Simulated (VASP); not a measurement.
# Si5W2 in VASP: single point with PBE

Aim: the single point of Si5W2 with PBE.

Program: VASP 6.6.1. These are calculated values, not measurements. Logs are shortened: lines on timing, memory, paths and dates and some standing lists are left out, and cuts for length are marked.

**1. The cell of the first run**

The cell holds a slab with vacuum, 7 atoms: a = 3.229 Å, b = 3.229 Å, c = 21.937 Å, α = 90.00°, β = 90.00°, γ = 90.00°.

**2. Single point, PBE**

INCAR reads:

```
PREC = Accurate
ENCUT = 400
EDIFF = 1E-6
ISMEAR = 0
SIGMA = 0.1
LREAL = F
LASPH = T
NELM = 120
ALGO = Normal
ISIF = 2
LWAVE = F
LCHARG = F
LDIPOL = T
IDIPOL = 3
DIPOL = 0.5 0.5 0.366
GGA = PE
NBANDS = 33
GGA_COMPAT = F
NELMDL = -8
```

KPOINTS reads:

```
Automatic mesh
0
Gamma
  8 8 1
  0.5 0.5 0
```

POSCAR reads:

```
Si5W2
1.0
    3.2292919635      0.0000000000      0.0000000000
    0.0000000000      3.2292919635      0.0000000000
    0.0000000000      0.0000000000     21.9372962601
Si W
5 2
Direct
    0.0000000000      0.0000000000      0.1823378758
    0.0000000000      0.0000000000      0.3009901014
    0.5000000000      0.5000000000      0.3590107496
    0.5000000000      0.5000000000      0.4757786072
    0.5000000000      0.5000000000      0.5829285063
    0.5000000000      0.5000000000      0.2416639886
    0.0000000000      0.0000000000      0.4178382285
```

Potentials or basis: VASP PAW PBE potentials, release 64 (Si, W_sv).

Started as:

```console
> cat potpaw_PBE.64/Si/POTCAR potpaw_PBE.64/W_sv/POTCAR > POTCAR
> mpirun -np 1 vasp_std > vasp.out
```

OUTCAR:

```text
PREC = Accurate
   ENCUT = 400
   EDIFF = 1E-6
   ISMEAR = 0
   LREAL = F
   LASPH = T
   NELM = 120
   ISIF = 2
   GGA = PE
   NELMDL = -8

 ion  position               nearest neighbor table
   1  0.000  0.000  0.182-   2 2.60   6 2.63   6 2.63   6 2.63   6 2.63
   2  0.000  0.000  0.301-   7 2.56   1 2.60   3 2.61   3 2.61   3 2.61   3 2.61   6 2.63   6 2.63
                             6 2.63   6 2.63
   3  0.500  0.500  0.359-   4 2.56   6 2.57   2 2.61   2 2.61   2 2.61   2 2.61   7 2.62   7 2.62
                             7 2.62   7 2.62
   4  0.500  0.500  0.476-   5 2.35   3 2.56   7 2.61   7 2.61   7 2.61   7 2.61
   5  0.500  0.500  0.583-   4 2.35
   6  0.500  0.500  0.242-   3 2.57   2 2.63   2 2.63   2 2.63   2 2.63   1 2.63   1 2.63   1 2.63
                             1 2.63
   7  0.000  0.000  0.418-   2 2.56   4 2.61   4 2.61   4 2.61   4 2.61   3 2.62   3 2.62   3 2.62
                             3 2.62

  LATTYP: Found a simple tetragonal cell.
 ALAT       =     3.2292919635
 C/A-ratio  =     6.7932217056

  Lattice vectors:

 A1 = (   3.2292919635,   0.0000000000,   0.0000000000)
 A2 = (   0.0000000000,   3.2292919635,   0.0000000000)
 A3 = (   0.0000000000,   0.0000000000,  21.9372962601)

Analysis of symmetry for initial positions (statically):
=====================================================================
 Subroutine PRICEL returns:
 Original cell was already a primitive cell.

 Routine SETGRP: Setting up the symmetry group for a
 simple tetragonal supercell.

 Subroutine GETGRP returns: Found  8 space group operations
 (whereof  8 operations were pure point group operations)
 out of a pool of 16 trial point group operations.

The static configuration has the point symmetry C_4v.

Analysis of symmetry for dynamics (positions and initial velocities):
=====================================================================
 Subroutine PRICEL returns:
 Original cell was already a primitive cell.

 Routine SETGRP: Setting up the symmetry group for a
 simple tetragonal supercell.

 Subroutine GETGRP returns: Found  8 space group operations
 (whereof  8 operations were pure point group operations)
 out of a pool of 16 trial point group operations.

The dynamic configuration has the point symmetry C_4v.

 Subroutine INISYM returns: Found  8 space group operations
 (whereof  8 operations are pure point group operations),
 and found     1 'primitive' translations

----------------------------------------------------------------------------------------

                                     Primitive cell

  volume of cell :     228.7693

  direct lattice vectors                    reciprocal lattice vectors
     3.229291964  0.000000000  0.000000000     0.309665404  0.000000000  0.000000000
     0.000000000  3.229291964  0.000000000     0.000000000  0.309665404  0.000000000
     0.000000000  0.000000000 21.937296260     0.000000000  0.000000000  0.045584469

  length of vectors
     3.229291964  3.229291964 21.937296260     0.309665404  0.309665404  0.045584469

  position of ions in fractional coordinates (direct lattice)
     0.000000000  0.000000000  0.182337876
     0.000000000  0.000000000  0.300990101
     0.500000000  0.500000000  0.359010750
     0.500000000  0.500000000  0.475778607
     0.500000000  0.500000000  0.582928506
     0.500000000  0.500000000  0.241663989
     0.000000000  0.000000000  0.417838229

  ion indices of the primitive-cell ions
   primitive index   ion index
                 1           1
                 2           2
                 3           3
                 4           4
                 5           5
                 6           6
                 7           7

----------------------------------------------------------------------------------------

 KPOINTS: Automatic mesh

Automatic generation of k-mesh.
 Grid dimensions read from file:
 generate k-points for:    8    8    1

 Generating k-lattice:

  Cartesian coordinates                     Fractional coordinates (reciprocal lattice)
     0.038708175  0.000000000  0.000000000     0.125000000  0.000000000  0.000000000
     0.000000000  0.038708175  0.000000000     0.000000000  0.125000000  0.000000000
     0.000000000  0.000000000  0.045584469     0.000000000  0.000000000  1.000000000

  Length of vectors
     0.038708175  0.038708175  0.045584469

  Shift w.r.t. Gamma in fractional coordinates (k-lattice)
     0.500000000  0.500000000  0.000000000

 Subroutine IBZKPT returns following result:
 ===========================================

 Found     10 irreducible k-points:

 Following reciprocal coordinates:
            Coordinates               Weight
  0.062500  0.062500  0.000000      4.000000
  0.187500  0.062500  0.000000      8.000000
  0.312500  0.062500  0.000000      8.000000
  0.437500  0.062500  0.000000      8.000000
  0.187500  0.187500  0.000000      4.000000
  0.312500  0.187500  0.000000      8.000000
  0.437500  0.187500  0.000000      8.000000
  0.312500  0.312500  0.000000      4.000000
  0.437500  0.312500  0.000000      8.000000
  0.437500  0.437500  0.000000      4.000000
   k-points           NKPTS =     10   k-points in BZ     NKDIM =     10   number of bands    NBANDS=     33
   number of dos      NEDOS =    301   number of ions     NIONS =      7
   total plane-waves  NPLWV =  82944
   dimension x,y,z NGX =    24 NGY =   24 NGZ =  144
   dimension x,y,z NGXF=    48 NGYF=   48 NGZF=  288
   ions per type =               5   2
   NGX,Y,Z   is equivalent  to a cutoff of  12.36, 12.36, 10.91 a.u.
   NGXF,Y,Z  is equivalent  to a cutoff of  24.71, 24.71, 21.83 a.u.
 SYSTEM =  unknown system
   PREC   = accura    normal or accurate (medium, high low for compatibility)
   ISTART =      0    job   : 0-new  1-cont  2-samecut
   ICHARG =      2    charge: 1-file 2-atom 10-const
   ISPIN  =      1    spin polarized calculation?
   LNONCOLLINEAR =      F non collinear calculations
   LSORBIT =      F    spin-orbit coupling
   LASPH  =      T    aspherical Exc in radial PAW
   ENCUT  =  400.0 eV  29.40 Ry    5.42 a.u.   5.27  5.27 35.77*2*pi/ulx,y,z
   NELM   =    120;   NELMIN=  2; NELMDL= -8     # of ELM steps
   EDIFF  = 0.1E-05   stopping-criterion for ELM
   LREAL  =      F    real-space projection
   EDIFFG = 0.1E-04   stopping-criterion for IOM
   NSW    =      0    number of steps for IOM
   IBRION =     -1    ionic relax: 0-MD 1-quasi-New 2-CG
   NFREE  =      0    steps in history (QN), initial steepest desc. (CG)
   ISIF   =      2    stress and relaxation
   ISYM   =      2    0-nonsym 1-usesym 2-fastsym
   POTIM  = 0.5000    time-step for ionic-motion
   TEBEG  =    0.0;   TEEND  =   0.0 temperature during run
   PSTRESS=    0.0 pullay stress
   NELECT =      48.0000    total number of electrons
   NUPDOWN=      -1.0000    fix difference up-down
   EMIN   =  10.00;   EMAX   =-10.00  energy-range for DOS
   EFERMI =   0.00;   METHOD = LEGACY
   ISMEAR =     0;   SIGMA  =   0.10  broadening in eV -4-tet -1-fermi 0-gaus
   EFERMI_NEDOS =   21; number of points for ismear=-14 and -15
   IALGO  =     38    algorithm
   IMIX   =      4    mixing-type and parameters
     AMIX     =   0.40;   BMIX     =  1.00
     AMIX_MAG =   1.60;   BMIX_MAG =  1.00
  volume/ion in A,a.u.               =      32.68       220.54
  Fermi-wavevector in a.u.,A,eV,Ry     =   0.972798  1.838322 12.875682  0.946336
  Thomas-Fermi vector in A             =   2.103126
   LORBIT       =      0    0 simple, 1 ext, 2 COOP (PROOUT), +10 PAW based schemes
   GGA     = PE    functional components
   LHFCALC =     F    Hartree Fock is set to
   AEXX    =    0.0000 exact exchange contribution
   IVDW    =     0    specifies the selected vdW correction
   LEPSILON=     F    determine dielectric tensor
   LRPA    =     F    only Hartree local field effects (RPA)
 non-spin polarized calculation
 Gauss-broadening in eV      SIGMA  =   0.10
  energy-cutoff  :      400.00
  volume of cell :      228.77
 maximum number of plane-waves:      4188
 NGX is ok and might be reduce to    24

 dipolmoment           0.000000      0.000000     -0.008666 electrons x Angstroem

 number of electron      47.9999997 magnetization

 dipolmoment           0.000000      0.000000      0.040070 electrons x Angstroem

 Free energy of the ion-electron system (eV)
  ---------------------------------------------------
  ext. energy  EPLUGINS =         0.00000000
  ---------------------------------------------------
  free energy    TOTEN  =       -51.18218378 eV

  energy without entropy =      -51.16174376  energy(sigma->0) =      -51.17196377

 E-fermi :   2.0220     XC(G=0):  -6.3605

 val. band max:        1.8947791071   @ k =   0.3125   0.0625   0.0000
 cond. band min:       2.0293921340   @ k =   0.4375   0.0625   0.0000
 fundamental gap:      0.1346130269
 Fermi energy:         2.0220150973

 k-point     1 :       0.0625    0.0625    0.0000
  band No.  band energies     occupation
      1     -71.7592      2.00000
      2     -71.7095      2.00000
      3     -35.9946      2.00000
      4     -35.9843      2.00000
      5     -35.9835      2.00000
      6     -35.9421      2.00000
[... 25 lines left out ...]
     32       5.8123      0.00000
     33       6.4176      0.00000

 k-point     2 :       0.1875    0.0625    0.0000
  band No.  band energies     occupation
      1     -71.7573      2.00000
      2     -71.7076      2.00000
      3     -36.0391      2.00000
      4     -35.9975      2.00000
      5     -35.9881      2.00000
      6     -35.9786      2.00000
[... 25 lines left out ...]
     32       6.3714      0.00000
     33       6.6936      0.00000
[... 250 lines left out ...]
     32       5.3278      0.00000
     33       5.9567      0.00000

 k-point    10 :       0.4375    0.4375    0.0000
  band No.  band energies     occupation
      1     -71.7464      2.00000
      2     -71.6967      2.00000
      3     -36.1445      2.00000
      4     -36.1437      2.00000
      5     -36.1032      2.00000
      6     -36.1024      2.00000
[... 25 lines left out ...]
     32       5.5712      0.00000
     33       6.0035      0.00000

------------------------ aborting loop because EDIFF is reached ----------------------------------------

 vacuum level on the upper side and lower side of the slab       (xc-potential included)         0.168        -0.360

  FORCE on cell =-STRESS in cart. coord.  units (eV):
  Direction    XX          YY          ZZ          XY          YZ          ZX
  --------------------------------------------------------------------------------------
  -------------------------------------------------------------------------------------
  Total       -4.0310933     -4.0310933      0.9859521      0.0000000      0.0000000      0.0000000
  in kB      -28.2316141    -28.2316141      6.9050794      0.0000000      0.0000000      0.0000000
  external PRESSURE =     -16.5193830 kB  Pullay stress =       0.0000000 kB

 VOLUME and BASIS-vectors are now :
 -----------------------------------------------------------------------------
  energy-cutoff  :      400.00
  volume of cell :      228.77
      direct lattice vectors                 reciprocal lattice vectors
     3.229291964  0.000000000  0.000000000     0.309665404  0.000000000  0.000000000
     0.000000000  3.229291964  0.000000000     0.000000000  0.309665404  0.000000000
     0.000000000  0.000000000 21.937296260     0.000000000  0.000000000  0.045584469

 POSITION                                       TOTAL-FORCE (eV/Angst)
 -----------------------------------------------------------------------------------
      0.00000      0.00000      4.00000         0.000000     -0.000000      0.204244
      0.00000      0.00000      6.60291         0.000000     -0.000000     -0.285699
      1.61465      1.61465      7.87573         0.000000     -0.000000     -0.156142
      1.61465      1.61465     10.43730         0.000000      0.000000      0.850729
      1.61465      1.61465     12.78788         0.000000     -0.000000      0.013842
      1.61465      1.61465      5.30145         0.000000     -0.000000     -0.006444
      0.00000      0.00000      9.16624         0.000000     -0.000000     -0.620530
 -----------------------------------------------------------------------------------
    total drift:                                0.000000     -0.000000     -0.000008

  FREE ENERGIE OF THE ION-ELECTRON SYSTEM (eV)
  ---------------------------------------------------
  free  energy   TOTEN  =       -51.1821837810 eV

  energy  without entropy=      -51.1617437638  energy(sigma->0) =      -51.17196377

 vacuum level on the upper side and lower side of the slab         7.067         6.482
```

It took 2.5 min on 1 thread of AMD EPYC (Zen 3), shared host; peak memory 0.24 GiB.

What came out:

```yaml
Free_energy: -51.1822 eV
Largest_force: 0.851 eV/Å
Band_gap_on_the_k_mesh: zero (bands 24 and 25 overlap by 0.39 eV)
```

Forces in eV/Å, atoms in the order of the input:
```
Si   0.000  0.000  0.204
Si   0.000  0.000 -0.286
Si   0.000  0.000 -0.156
Si   0.000  0.000  0.851
Si   0.000  0.000  0.014
W    0.000  0.000 -0.006
W    0.000  0.000 -0.621
```

Caveat: spin-orbit coupling is left out, which moves the levels of the heavy elements.

The gap in the log of VASP goes by the Fermi energy; the results here count the filled bands.